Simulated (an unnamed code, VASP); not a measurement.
## One calculation of Ge, two programs

The input INCAR:

```
  ALGO = Normal
  EDIFF = 1E-6
  ENCUT = 500
  GGA = PE
  GGA_COMPAT = F
  ISIF = 2
  ISMEAR = 0
  LASPH = T
  LCHARG = T
  LELF = T
  LREAL = F
  LVHAR = T
  LWAVE = F
  NBANDS = 21
  NELM = 120
  PREC = Accurate
  SIGMA = 0.05
```

The input KPOINTS:

```
k-points
0
Gamma
  6 6 6
```

Contents of POSCAR:

```
Ge
1.0
    0.0000000000      2.8522955562      2.8522955562
    2.8522955562      0.0000000000      2.8522955562
    2.8522955562      2.8522955562      0.0000000000
Ge
2
Direct
    0.5000000000      0.5000000000      0.5000000000
    0.7500000000      0.7500000000      0.7500000000
```

Input for the unnamed code:

```yaml
crystal:
  lattice:
    - [0.0, 2.8522955562, 2.8522955562]
    - [2.8522955562, 0.0, 2.8522955562]
    - [2.8522955562, 2.8522955562, 0.0]
  atoms:
    - { symbol: Ge, position: [0.5, 0.5, 0.5] }
    - { symbol: Ge, position: [0.75, 0.75, 0.75] }
basis:
  ecutwfc: 600
  ecutrho_ratio: 5
kpoints:
  mp_grid: { grid: [6, 6, 6] }
hamiltonian:
  xc: pbe
scf:
  occupations: { method: gaussian, width: 0.05 }
output:
  forces: true
  stress: true
  eigenvalues: true
```

Alike in both runs: task single point; functional PBE; k mesh 6 × 6 × 6; occupations gaussian, width 0.05 eV; no spin polarisation.

|  | VASP | unnamed code |
| --- | --- | --- |
| version | VASP 6.6.1 | unnamed code |
| potentials or method | VASP PAW PBE potentials, release 64 (Ge_d) | scalar-relativistic, plane waves, PAW |
| plane-wave cutoff (eV) | 500 | 600 |
| valence electrons in the cell | 28 | 28 |

|  | VASP | unnamed code | unnamed code less VASP |
| --- | --- | --- | --- |
| gap on the k mesh at the Fermi level (eV) | none | none | - |
| pressure (GPa) | 1.8 | 2.0 | +0.15 |

A gap of «none» marks a metal or a gap that the smearing closes.
